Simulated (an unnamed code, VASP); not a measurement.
## Two plane-wave programs on MoS2

INCAR

```
ALGO     = Normal         # electronic algorithm
EDIFF    = 1E-7           # SCF threshold, eV
ENCUT    = 520            # plane-wave cutoff, eV
GGA      = PS             # functional
ISIF     = 2              # what is computed and relaxed
ISMEAR   = 0              # smearing method
IVDW     = 12             # dispersion correction
LASPH    = T              # aspherical terms in the spheres
LCHARG   = F              # write CHGCAR
LREAL    = F              # projectors in reciprocal space
LWAVE    = F              # write WAVECAR
NBANDS   = 20             # bands
NELM     = 100            # most SCF steps
PREC     = Accurate       # precision mode
SIGMA    = 0.15           # smearing width, eV
```

Contents of KPOINTS:

```
k-points
0
Gamma
  15 15 15
```

Contents of POSCAR:

```
MoS2
1.0
    1.5399048573      0.8268299700      5.7970502989
   -1.5399048573      0.8268299700      5.7970502989
    0.0000000000     -1.6536599400      5.7970502989
Mo S
1 2
Direct
    0.0000000000      0.0000000000      0.0000000000
    0.7469489439      0.7469489439      0.7837854171
    0.2530510561      0.2530510561      0.2162145829
```

Input for the unnamed code:

```yaml
crystal:
  lattice:
    - [1.5399048573, 0.82682997, 5.7970502989]
    - [-1.5399048573, 0.82682997, 5.7970502989]
    - [0.0, -1.65365994, 5.7970502989]
  atoms:
    - { symbol: Mo, position: [0.0, 0.0, 0.0] }
    - { symbol: S, position: [0.7469489439, 0.7469489439, 0.7837854171] }
    - { symbol: S, position: [0.2530510561, 0.2530510561, 0.2162145829] }
basis:
  ecutwfc: 420
kpoints:
  mp_grid: { grid: [15, 15, 15] }
hamiltonian:
  xc: pbesol
  pseudopotentials: { kind: paw, paw: { folder: soft_1 } }
  dispersion: d3bj
scf:
  occupations: { method: gaussian, width: 0.15 }
output:
  forces: true
  stress: true
  eigenvalues: true
```

Change from the starting cell: mode 7 frozen in at -0.066 Å, normal strain along y -0.0700.

Alike in both runs: task single point; functional PBEsol; dispersion D3(BJ); k mesh 15 × 15 × 15; occupations gaussian, width 0.15 eV; no spin polarisation.

```csv
,VASP,unnamed code
version,VASP 6.6.1,unnamed code
potentials or method,"VASP PAW PBE potentials, release 64 (Mo_sv, S)","scalar-relativistic, plane waves, PAW"
plane-wave cutoff (eV),520,420
valence electrons in the cell,26,26
```

```tsv
	VASP	unnamed code	unnamed code less VASP
gap on the k mesh at the Fermi level (eV)	none	none	-
pressure (GPa)	14.2	14.1	-0.04
traceless stress, the component that is largest in VASP (GPa)	11.06	11.05	-0.011
rms of the force components (eV/Å)	0.416	0.420	+0.0039
```

VASP's potentials were made for PBE, not for PBEsol, and the unnamed code warns of the same on its side. Atom by atom the forces differ by 0.004 eV/Å (rms over components). A gap of «none» marks a metal or a gap that the smearing closes.

How long it took:

|  | unnamed code | VASP |
| --- | --- | --- |
| wall time | 36 s | not given |
| run on | 2 threads | 1 core |
| processor | Arm Neoverse N1 | Intel Xeon Platinum 8488C (Sapphire Rapids) |
| launch command | `dft run input.yaml --threads 2 --pin off --max-ram 4096MiB --backend cpu --events-out ev --progress --plain --runs-dir out` | `mpirun -np 1 vasp_std > vasp.out` |

Each run was timed once on a host shared with other jobs, which can slow it. A run may also have computed things that aren't shown. The unnamed code was a development build.
